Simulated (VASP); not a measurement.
Set up this calculation in VASP 6.6.1, as the native input.

- Task: single point
- Functional: PBE
- Potentials or basis: VASP PAW PBE potentials, release 64 (Mn_sv, O)
- Cutoff: 700 eV
- k mesh: 10 × 10 × 6
- Occupations: gaussian, width 0.05 eV
- Spin: collinear spin, ferromagnetic start
- Starting moments: [3.03, 0.0, 0.0] μB
- Hubbard terms: Mn d U = 3.9 eV
- Dipole correction: no
- Further INCAR settings: ALGO = Normal; EDIFF = 1e-06; NBANDS = 24

The structure of MnO2 lies in POSCAR:

```
MnO2
1.0
    2.8604928017      0.0000000000      0.0000000000
   -1.4302464008      2.4772594337      0.0000000000
    0.0000000000      0.0000000000      4.0258156148
Mn O
1 2
Direct
    0.0000000000      0.0000000000      0.0000000000
    0.3333333333      0.6666666667      0.2363162220
    0.6666666667      0.3333333333      0.7636837780
```

The input as run:

INCAR

```
PREC = Accurate
ENCUT = 700
EDIFF = 1E-6
ISMEAR = 0
SIGMA = 0.05
LREAL = F
LASPH = T
NELM = 200
ALGO = Normal
ISIF = 2
LWAVE = F
LCHARG = T
ISPIN = 2
MAGMOM = 3.03 0 0
LORBIT = 11
LMAXMIX = 4
LDAU = T
LDAUTYPE = 2
LDAUL = 2 -1
LDAUU = 3.9 0
LDAUJ = 0 0
LDAUPRINT = 1
GGA = PE
LELF = T
LVHAR = T
NBANDS = 24
GGA_COMPAT = F
```

KPOINTS

```
regular mesh
0
Gamma
  10 10 6
```

Potentials or basis: VASP PAW PBE potentials, release 64 (Mn_sv, O).

The run is started by

```bash
$ cat potpaw_PBE.64/Mn_sv/POTCAR potpaw_PBE.64/O/POTCAR > POTCAR
$ mpirun -np 1 vasp_std > vasp.out
```

Results of the run:

The pressure is 12.5 GPa. The largest force is 0.064 eV/Å, the band gap on the k mesh is 1.51 eV (least direct gap 1.78 eV) and the net moment is 3.00 μB per cell. The site moments are Mn +3.04; O -0.07 μB. The valence electrons inside the program's atomic spheres are Mn 12.75; O 5.02.

Caveat: the cell stands under pressure; a cell with one magnetic atom can't hold antiferromagnetic order, which such compounds often take.

Run time: 2.8 min on 1 thread of Intel(R) Xeon(R) Platinum 8259CL CPU @ 2.50GHz (Skylake/Cascade Lake), on a shared host, peak memory 0.27 GiB.
